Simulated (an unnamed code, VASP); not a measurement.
## BN in VASP and in the unnamed code

The input INCAR:

```
PREC = Accurate ; ENCUT = 600
EDIFF = 1E-6 ; ISMEAR = 1
SIGMA = 0.05 ; LREAL = F
LASPH = T ; NELM = 80
ALGO = Normal ; ISIF = 3
LWAVE = F ; LCHARG = F
GGA = PE ; IBRION = 2
NSW = 60 ; EDIFFG = -0.005
```

The input KPOINTS:

```
regular mesh
0
Gamma
  12 12 4
```

The input POSCAR:

```
BN
1.0
    2.4982400000      0.0000000000      0.0000000000
   -1.2491200000      2.1635390000      0.0000000000
    0.0000000000      0.0000000000      6.6357000000
B N
2 2
Direct
    0.3333333333      0.6666666667      0.2500000000
    0.6666666667      0.3333333333      0.7500000000
    0.3333333333      0.6666666667      0.7500000000
    0.6666666667      0.3333333333      0.2500000000
```

Input for the unnamed code:

```yaml
crystal:
  lattice:
    - [2.49824, 0.0, 0.0]
    - [-1.24912, 2.163539, 0.0]
    - [0.0, 0.0, 6.6357]
  atoms:
    - { symbol: B, position: [0.3333333333333333, 0.6666666666666666, 0.25] }
    - { symbol: B, position: [0.6666666666666666, 0.3333333333333333, 0.75] }
    - { symbol: "N", position: [0.3333333333333333, 0.6666666666666666, 0.75] }
    - { symbol: "N", position: [0.6666666666666666, 0.3333333333333333, 0.25] }
basis:
  ecutwfc: 500.0
kpoints:
  mp_grid:
    grid: [12, 12, 4]
hamiltonian:
  xc: pbe
  dispersion: none
scf:
  occupations:
    method: cold
    width: 0.05
relax:
  f_tol: 0.005
  max_steps: 40
  cell: {}
```

Alike in both runs: task relaxation of cell and atoms; functional PBE; k mesh 12 × 12 × 4; no spin polarisation.

```csv
,VASP,unnamed code
version,VASP 6.6.1,unnamed code
potentials or method,"VASP PAW PBE potentials, release 64 (B, N), cutoff 600 eV","plane waves, PAW"
occupations,"methfessel-paxton of order 1, width 0.05 eV","cold, width 0.05 eV"
valence electrons in the cell,16,16
```

The unnamed code gave:

```
relaxed volume (Å³/atom)                                     : 11.47
relaxed cell length with the largest relative difference (Å) : 8.395
```

Problem. Which values does VASP return?

Solution. Relaxed volume (Å³/atom): 10.44; relaxed cell length with the largest relative difference (Å): 7.638.

Noted on VASP's run: the volume moved by over 15 %.
